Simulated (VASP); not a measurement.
## B18AsN17 (a cell with a defect): single point with r2SCANh

B18AsN17 (a cell with a defect):

```
B N As
1.0
     7.46503    0.00000    0.00000
    -3.73252    6.46491    0.00000
     0.00000    0.00000    6.49548
B N As
18 17 1
Direct
  0.11111 0.22222 0.25000
  0.22222 0.11111 0.75000
  0.11111 0.55556 0.25000
  0.22222 0.44444 0.75000
  0.11111 0.88889 0.25000
  0.22222 0.77778 0.75000
  0.44444 0.22222 0.25000
  0.55556 0.11111 0.75000
  0.44444 0.55556 0.25000
  0.55556 0.44444 0.75000
  0.44444 0.88889 0.25000
  0.55556 0.77778 0.75000
  0.77778 0.22222 0.25000
  0.88889 0.11111 0.75000
  0.77778 0.55556 0.25000
  0.88889 0.44444 0.75000
  0.77778 0.88889 0.25000
  0.88889 0.77778 0.75000
  0.11111 0.22222 0.75000
  0.22222 0.11111 0.25000
  0.11111 0.55556 0.75000
  0.22222 0.44444 0.25000
  0.11111 0.88889 0.75000
  0.22222 0.77778 0.25000
  0.44444 0.22222 0.75000
  0.55556 0.11111 0.25000
  0.44444 0.55556 0.75000
  0.44444 0.88889 0.75000
  0.55556 0.77778 0.25000
  0.77778 0.22222 0.75000
  0.88889 0.11111 0.25000
  0.77778 0.55556 0.75000
  0.88889 0.44444 0.25000
  0.77778 0.88889 0.75000
  0.88889 0.77778 0.25000
  0.55556 0.44444 0.25000
```

* Program: VASP 6.6.1
* Task: single point
* Functional: r2SCANh
* Potentials or basis: VASP PAW PBE potentials, release 64 (B, N, As)
* Cutoff: 580 eV
* k mesh: 1 × 1 × 1, shifted
* Occupations: fermi-dirac, width 0.01 eV
* Spin: collinear spin
* Fixed moment: 1 μB

The largest force is 28.233 eV/Å and the net moment is 1.00 μB per cell. The site moments are B +0.02, +0.01, +0.05, +0.13, +0.00 (each value once); N -0.01, -0.02, +0.01, -0.00 (each value once); As +0.02 μB and the valence electrons inside the program's atomic spheres are B 2.21, 2.19, 2.20, 2.67 (each value once); N 4.09, 4.07, 4.08 (each value once); As 4.66.

Forces on the atoms (eV/Å):
```
B    -0.164  -0.095   0.000
B    -0.025  -0.059   0.000
B     0.000  -0.672   0.000
B    -0.063   0.008   0.000
B    -0.582   0.336   0.000
B     0.000   0.000   0.000
B     0.000 -28.233   0.000
B     0.025  -0.059   0.000
B   -24.450  14.116   0.000
B     0.000   0.000   0.000
B     0.582   0.336   0.000
B    -0.038   0.051   0.000
B     0.164  -0.095   0.000
B     0.000   0.000   0.000
B    24.450  14.116   0.000
B     0.063   0.008   0.000
B     0.000   0.189   0.000
B     0.038   0.051   0.000
N    -0.019  -0.011   0.000
N    -0.718  -1.270   0.000
N     0.000  -0.020   0.000
N    -1.459   0.013   0.000
N    -0.017   0.010   0.000
N     0.000   0.000   0.000
N     0.000  -0.043   0.000
N     0.718  -1.270   0.000
N    -0.038   0.022   0.000
N     0.017   0.010   0.000
N    -0.741   1.257   0.000
N     0.019  -0.011   0.000
N     0.000   0.000   0.000
N     0.038   0.022   0.000
N     1.459   0.013   0.000
N     0.000   0.022   0.000
N     0.741   1.257   0.000
As    0.000   0.000   0.000
```

It took 2.1 h on 1 thread of Intel(R) Xeon(R) Platinum 8259CL CPU @ 2.50GHz (Skylake/Cascade Lake) (shared host), peak memory 0.87 GiB.

Caveat: the k points lie up to 0.49 Å⁻¹ apart; the cell carries a net charge on a neutralising background, which shifts energy and pressure; the PAW data sets were made with another functional, which shifts forces and pressure a little; the total moment is fixed, so each spin has its own Fermi level and the state may be an excited one.
